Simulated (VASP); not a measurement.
# Si (Fd-3m) in VASP: single point with PBEsol

Aim: the single point of Si with PBEsol.

All numbers are computed with VASP 6.6.1; they aren't measurements. Logs are shortened: lines on timing, memory, paths and dates and some standing lists are left out, and cuts for length are marked.

### 1 The cell of the first run

Symmetry: Fd-3m, No. 227, cubic system. Conventional cell: a = 5.432 Å, b = 5.432 Å, c = 5.432 Å, α = 90.00°, β = 90.00°, γ = 90.00°. Within 3.1 Å of Si (site symmetry -43m) lie 4 Si at 2.35 Å.

### 2 Single point, PBEsol (20.04 Å³/atom)

Contents of INCAR:

```
SYSTEM = Si
PREC     = Accurate       ! precision mode
ENCUT    = 500            ! plane-wave cutoff, eV
EDIFF    = 1E-6           ! SCF threshold, eV
ISMEAR   = 0              ! smearing method
SIGMA    = 0.05           ! smearing width, eV
LREAL    = .False.        ! projectors in reciprocal space
LASPH    = .True.         ! aspherical terms in the spheres
NELM     = 120            ! most SCF steps
ALGO     = Normal         ! electronic algorithm
ISIF     = 2              ! what is computed and relaxed
LWAVE    = .False.        ! write WAVECAR
LCHARG   = .False.        ! write CHGCAR
GGA      = PS             ! functional
NBANDS   = 11             ! bands
GGA_COMPAT= .False.
```

Contents of KPOINTS:

```
Automatic mesh
0
Gamma
  14 14 14
  0 0 0
```

Contents of POSCAR:

```
Si
1.0
    0.0000000000      2.7161304479      2.7161304479
    2.7161304479      0.0000000000      2.7161304479
    2.7161304479      2.7161304479      0.0000000000
Si
2
Direct
    0.5000000000      0.5000000000      0.5000000000
    0.7500000000      0.7500000000      0.7500000000
```

Potentials or basis: VASP PAW PBE potentials, release 64 (Si).

Started as:

```bash
$ cat potpaw_PBE.64/Si/POTCAR > POTCAR
$ mpirun -np 1 vasp_std > vasp.out
```

OUTCAR:

```text
SYSTEM = Si
   PREC = Accurate
   ENCUT = 500
   EDIFF = 1E-6
   ISMEAR = 0
   LREAL = .False.
   LASPH = .True.
   NELM = 120
   ISIF = 2
   GGA = PS

 ion  position               nearest neighbor table
   1  0.500  0.500  0.500-   2 2.35   2 2.35   2 2.35   2 2.35
   2  0.750  0.750  0.750-   1 2.35   1 2.35   1 2.35   1 2.35

  LATTYP: Found a face centered cubic cell.
 ALAT       =     5.4322608958

  Lattice vectors:

 A1 = (   0.0000000000,   2.7161304479,   2.7161304479)
 A2 = (   2.7161304479,   0.0000000000,   2.7161304479)
 A3 = (   2.7161304479,   2.7161304479,   0.0000000000)

Analysis of symmetry for initial positions (statically):
=====================================================================
 Subroutine PRICEL returns:
 Original cell was already a primitive cell.

 Routine SETGRP: Setting up the symmetry group for a
 face centered cubic supercell.

 Subroutine GETGRP returns: Found 48 space group operations
 (whereof 24 operations were pure point group operations)
 out of a pool of 48 trial point group operations.

The static configuration has the point symmetry T_d .
 The point group associated with its full space group is O_h .

Analysis of symmetry for dynamics (positions and initial velocities):
=====================================================================
 Subroutine PRICEL returns:
 Original cell was already a primitive cell.

 Routine SETGRP: Setting up the symmetry group for a
 face centered cubic supercell.

 Subroutine GETGRP returns: Found 48 space group operations
 (whereof 24 operations were pure point group operations)
 out of a pool of 48 trial point group operations.

The dynamic configuration has the point symmetry T_d .
 The point group associated with its full space group is O_h .

 Subroutine INISYM returns: Found 48 space group operations
 (whereof 24 operations are pure point group operations),
 and found     1 'primitive' translations

----------------------------------------------------------------------------------------

                                     Primitive cell

  volume of cell :      40.0758

  direct lattice vectors                    reciprocal lattice vectors
     0.000000000  2.716130448  2.716130448    -0.184085415  0.184085415  0.184085415
     2.716130448  0.000000000  2.716130448     0.184085415 -0.184085415  0.184085415
     2.716130448  2.716130448  0.000000000     0.184085415  0.184085415 -0.184085415

  length of vectors
     3.841188517  3.841188517  3.841188517     0.318845291  0.318845291  0.318845291

  position of ions in fractional coordinates (direct lattice)
     0.500000000  0.500000000  0.500000000
     0.750000000  0.750000000  0.750000000

  ion indices of the primitive-cell ions
   primitive index   ion index
                 1           1
                 2           2

----------------------------------------------------------------------------------------

 KPOINTS: Automatic mesh

Automatic generation of k-mesh.
 Grid dimensions read from file:
 generate k-points for:   14   14   14

 Generating k-lattice:

  Cartesian coordinates                     Fractional coordinates (reciprocal lattice)
    -0.013148958  0.013148958  0.013148958     0.071428571  0.000000000  0.000000000
     0.013148958 -0.013148958  0.013148958     0.000000000  0.071428571  0.000000000
     0.013148958  0.013148958 -0.013148958     0.000000000  0.000000000  0.071428571

  Length of vectors
     0.022774664  0.022774664  0.022774664

  Shift w.r.t. Gamma in fractional coordinates (k-lattice)
     0.000000000  0.000000000  0.000000000

 Subroutine IBZKPT returns following result:
 ===========================================

 Found    104 irreducible k-points:

 Following reciprocal coordinates:
            Coordinates               Weight
  0.000000  0.000000  0.000000      1.000000
  0.071429  0.000000  0.000000      8.000000
  0.142857  0.000000  0.000000      8.000000
  0.214286  0.000000  0.000000      8.000000
  0.285714  0.000000  0.000000      8.000000
  0.357143  0.000000  0.000000      8.000000
[... 16 lines left out ...]
  0.214286  0.142857  0.000000     24.000000
  0.285714  0.142857  0.000000     24.000000
 [... further k-points ...]
   k-points           NKPTS =    104   k-points in BZ     NKDIM =    104   number of bands    NBANDS=     11
   number of dos      NEDOS =    301   number of ions     NIONS =      2
   total plane-waves  NPLWV =  21952
   dimension x,y,z NGX =    28 NGY =   28 NGZ =   28
   dimension x,y,z NGXF=    56 NGYF=   56 NGZF=   56
   ions per type =               2
   NGX,Y,Z   is equivalent  to a cutoff of  12.12, 12.12, 12.12 a.u.
   NGXF,Y,Z  is equivalent  to a cutoff of  24.24, 24.24, 24.24 a.u.
 SYSTEM =  Si
   PREC   = accura    normal or accurate (medium, high low for compatibility)
   ISTART =      0    job   : 0-new  1-cont  2-samecut
   ICHARG =      2    charge: 1-file 2-atom 10-const
   ISPIN  =      1    spin polarized calculation?
   LNONCOLLINEAR =      F non collinear calculations
   LSORBIT =      F    spin-orbit coupling
   LASPH  =      T    aspherical Exc in radial PAW
   ENCUT  =  500.0 eV  36.75 Ry    6.06 a.u.   7.00  7.00  7.00*2*pi/ulx,y,z
   NELM   =    120;   NELMIN=  2; NELMDL= -5     # of ELM steps
   EDIFF  = 0.1E-05   stopping-criterion for ELM
   LREAL  =      F    real-space projection
   EDIFFG = 0.1E-04   stopping-criterion for IOM
   NSW    =      0    number of steps for IOM
   IBRION =     -1    ionic relax: 0-MD 1-quasi-New 2-CG
   NFREE  =      0    steps in history (QN), initial steepest desc. (CG)
   ISIF   =      2    stress and relaxation
   ISYM   =      2    0-nonsym 1-usesym 2-fastsym
   POTIM  = 0.5000    time-step for ionic-motion
   TEBEG  =    0.0;   TEEND  =   0.0 temperature during run
   PSTRESS=    0.0 pullay stress
   NELECT =       8.0000    total number of electrons
   NUPDOWN=      -1.0000    fix difference up-down
   EMIN   =  10.00;   EMAX   =-10.00  energy-range for DOS
   EFERMI =   0.00;   METHOD = LEGACY
   ISMEAR =     0;   SIGMA  =   0.05  broadening in eV -4-tet -1-fermi 0-gaus
   EFERMI_NEDOS =   21; number of points for ismear=-14 and -15
   IALGO  =     38    algorithm
   IMIX   =      4    mixing-type and parameters
     AMIX     =   0.40;   BMIX     =  1.00
     AMIX_MAG =   1.60;   BMIX_MAG =  1.00
  volume/ion in A,a.u.               =      20.04       135.22
  Fermi-wavevector in a.u.,A,eV,Ry     =   0.956777  1.808047 12.455084  0.915423
  Thomas-Fermi vector in A             =   2.085736
   LORBIT       =      0    0 simple, 1 ext, 2 COOP (PROOUT), +10 PAW based schemes
   GGA     = PS    functional components
   LHFCALC =     F    Hartree Fock is set to
   AEXX    =    0.0000 exact exchange contribution
   IVDW    =     0    specifies the selected vdW correction
   LEPSILON=     F    determine dielectric tensor
   LRPA    =     F    only Hartree local field effects (RPA)
 non-spin polarized calculation
 Gauss-broadening in eV      SIGMA  =   0.05
  energy-cutoff  :      500.00
  volume of cell :       40.08
 maximum number of plane-waves:      1034
   NGX = 13   NGY = 13   NGZ = 13

 number of electron       8.0000001 magnetization

 Free energy of the ion-electron system (eV)
  ---------------------------------------------------
  ext. energy  EPLUGINS =         0.00000000
  ---------------------------------------------------
  free energy    TOTEN  =       -11.49339723 eV

  energy without entropy =      -11.49339723  energy(sigma->0) =      -11.49339723

 E-fermi :   6.0333     XC(G=0):  -9.5505

 val. band max:        5.7809195271   @ k =   0.0000   0.0000   0.0000
 cond. band min:       6.2390137671   @ k =   0.4286   0.4286   0.0000
 fundamental gap:      0.4580942400
 Fermi energy:         6.0332945041

 k-point     1 :       0.0000    0.0000    0.0000
  band No.  band energies     occupation
      1      -6.2034      2.00000
      2       5.7809      2.00000
      3       5.7809      2.00000
      4       5.7809      2.00000
      5       8.2981      0.00000
      6       8.2981      0.00000
      7       8.2981      0.00000
      8       9.0953      0.00000
      9      13.4691      0.00000
     10      13.4691      0.00000
     11      13.4879      0.00000

 k-point     2 :       0.0714    0.0000    0.0000
  band No.  band energies     occupation
      1      -6.1363      2.00000
      2       5.1073      2.00000
      3       5.6709      2.00000
      4       5.6709      2.00000
      5       8.3524      0.00000
      6       8.4591      0.00000
      7       8.4591      0.00000
      8       9.5924      0.00000
      9      13.2498      0.00000
     10      13.2498      0.00000
     11      13.7835      0.00000

 k-point     3 :       0.1429    0.0000    0.0000
  band No.  band energies     occupation
      1      -5.9365      2.00000
      2       3.8336      2.00000
      3       5.4198      2.00000
      4       5.4198      2.00000
      5       8.1605      0.00000
      6       8.8232      0.00000
      7       8.8232      0.00000
      8      10.7554      0.00000
      9      12.8844      0.00000
     10      12.8844      0.00000
     11      14.4699      0.00000

 k-point     4 :       0.2143    0.0000    0.0000
  band No.  band energies     occupation
      1      -5.6090      2.00000
      2       2.4851      2.00000
      3       5.1430      2.00000
      4       5.1430      2.00000
      5       7.8771      0.00000
      6       9.1522      0.00000
      7       9.1522      0.00000
      8      12.0201      0.00000
      9      12.7818      0.00000
     10      12.7818      0.00000
     11      14.6864      0.00000
[... 239 lines left out ...]
 k-point    22 :       0.1429    0.1429    0.0000
  band No.  band energies     occupation
      1      -5.8462      2.00000
      2       4.1467      2.00000
      3       4.7956      2.00000
      4       4.7956      2.00000
      5       7.5879      0.00000
      6       9.7161      0.00000
      7       9.7161      0.00000
      8      10.1501      0.00000
      9      12.1765      0.00000
     10      13.8642      0.00000
     11      14.8931      0.00000

 k-point    23 :       0.2143    0.1429    0.0000
  band No.  band energies     occupation
      1      -5.6035      2.00000
      2       3.1905      2.00000
      3       4.4863      2.00000
      4       4.5441      2.00000
      5       7.5640      0.00000
      6       9.6993      0.00000
      7      10.2198      0.00000
      8      10.3005      0.00000
      9      12.7188      0.00000
     10      13.9745      0.00000
     11      15.5892      0.00000

 k-point    24 :       0.2857    0.1429    0.0000
  band No.  band energies     occupation
      1      -5.2367      2.00000
      2       2.0085      2.00000
      3       4.2076      2.00000
      4       4.2508      2.00000
      5       7.7800      0.00000
      6       9.6477      0.00000
      7      10.2435      0.00000
      8      10.4945      0.00000
      9      13.9011      0.00000
     10      14.2377      0.00000
     11      15.8131      0.00000

 [... further k-points ...]
[... 5 lines left out ...]
  --------------------------------------------------------------------------------------
  -------------------------------------------------------------------------------------
  Total        0.0453137      0.0453137      0.0453137      0.0000000      0.0000000     -0.0000000
  in kB        1.8115834      1.8115834      1.8115834      0.0000000      0.0000000     -0.0000000
  external PRESSURE =       1.8115834 kB  Pullay stress =       0.0000000 kB

 VOLUME and BASIS-vectors are now :
 -----------------------------------------------------------------------------
  energy-cutoff  :      500.00
  volume of cell :       40.08
      direct lattice vectors                 reciprocal lattice vectors
     0.000000000  2.716130448  2.716130448    -0.184085415  0.184085415  0.184085415
     2.716130448  0.000000000  2.716130448     0.184085415 -0.184085415  0.184085415
     2.716130448  2.716130448  0.000000000     0.184085415  0.184085415 -0.184085415

 POSITION                                       TOTAL-FORCE (eV/Angst)
 -----------------------------------------------------------------------------------
      2.71613      2.71613      2.71613         0.000000      0.000000      0.000000
      4.07420      4.07420      4.07420        -0.000000     -0.000000     -0.000000
 -----------------------------------------------------------------------------------
    total drift:                                0.000000      0.000000     -0.000000

  FREE ENERGIE OF THE ION-ELECTRON SYSTEM (eV)
  ---------------------------------------------------
  free  energy   TOTEN  =       -11.4933972262 eV

  energy  without entropy=      -11.4933972262  energy(sigma->0) =      -11.49339723
```

Wall time 25 s (1 thread of Intel Xeon Platinum 8259CL at 2.50GHz (Skylake/Cascade Lake), shared host); peak memory 0.16 GiB.

Results:

- Free energy: -11.4934 eV
- Pressure: 0.2 GPa
- Band gap on the k mesh: 0.46 eV (least direct gap 2.52 eV)

Caveat: the PAW data sets were made with another functional, which shifts forces and pressure a little. A k mesh can miss the band edges.
